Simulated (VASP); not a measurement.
System: C64O (a cell with a defect).

```
C O
1.0
     7.10761    0.00000    0.00000
     0.00000    7.10761    0.00000
     0.00000    0.00000    7.10761
C O
64 1
Direct
  0.99884 0.99925 0.00007
  0.00303 0.00367 0.50005
  0.00044 0.49949 0.00121
  0.99684 0.49963 0.49986
  0.49971 0.99735 0.99903
  0.49824 0.99788 0.49970
  0.49758 0.49806 0.99948
  0.46513 0.46593 0.46792
  0.12306 0.12311 0.12430
  0.12411 0.12501 0.62341
  0.12190 0.62286 0.12268
  0.12365 0.62430 0.62555
  0.62308 0.11868 0.12010
  0.62343 0.12448 0.62489
  0.62328 0.62274 0.12629
  0.65520 0.65642 0.65801
  0.24683 0.24723 0.99611
  0.24385 0.24440 0.49743
  0.24984 0.74772 0.99994
  0.24760 0.74535 0.49871
  0.74807 0.24896 0.99917
  0.74306 0.24816 0.49708
  0.75012 0.75005 0.00387
  0.76739 0.76999 0.51180
  0.37017 0.37030 0.11959
  0.36593 0.36679 0.62182
  0.37519 0.87167 0.12563
  0.37573 0.87221 0.62413
  0.87309 0.37429 0.12437
  0.87035 0.37836 0.62491
  0.87429 0.87434 0.12707
  0.88596 0.88685 0.62907
  0.24762 0.99550 0.24872
  0.24992 0.99882 0.74835
  0.23971 0.49577 0.24187
  0.24871 0.49862 0.74763
  0.74809 0.99783 0.25024
  0.75123 0.00351 0.75193
  0.74499 0.49576 0.24837
  0.75866 0.50653 0.76487
  0.37121 0.11885 0.37190
  0.37478 0.12354 0.87321
  0.35826 0.61582 0.36446
  0.37550 0.62374 0.87443
  0.87289 0.12453 0.37504
  0.87442 0.12686 0.87552
  0.87476 0.62659 0.37815
  0.88124 0.62660 0.88341
  0.99606 0.24802 0.24885
  0.99751 0.25069 0.74793
  0.99876 0.74807 0.25004
  0.00353 0.75205 0.75297
  0.49407 0.23550 0.23716
  0.49900 0.25015 0.74741
  0.49822 0.74400 0.25278
  0.50133 0.75557 0.75722
  0.11926 0.37232 0.37301
  0.12319 0.37464 0.87328
  0.12396 0.87339 0.37506
  0.12702 0.87513 0.87630
  0.61133 0.35237 0.35574
  0.62443 0.37701 0.87554
  0.62606 0.87419 0.38007
  0.62570 0.87797 0.87929
  0.60894 0.56121 0.51417
```

Base run:

- Program: VASP 6.6.1
- Functional: r2SCAN
- Potentials or basis: VASP PAW PBE potentials, release 64 (C, O)
- Cutoff: 580 eV
- k mesh: 1 × 1 × 1, shifted
- Occupations: fermi-dirac, width 0.05 eV
- Spin: no spin polarisation

Its results: band gap on the k mesh 5.22 eV; pressure 15.8 GPa; largest force 0.574 eV/Å.

Task: The run is repeated on the same cell with these changes: functional from r2SCAN to PBEsol; cutoff from 580 eV to 520 eV. What comes out?

Result: Band gap on the k mesh 4.77 eV; pressure 13.6 GPa; largest force 0.377 eV/Å.

Caveats: the PAW data sets were made with another functional, which shifts forces and pressure a little.

A k mesh can miss the band edges.

Wall times with 65 atoms in the input: PBEsol single point, 12 min; r2SCAN single point, 35 min. They ran on one MPI rank of Intel Xeon 8259CL. Launch command: `mpirun -np 1 vasp_std > vasp.out`. This isn't a like-for-like benchmark. The hosts were shared with other jobs.
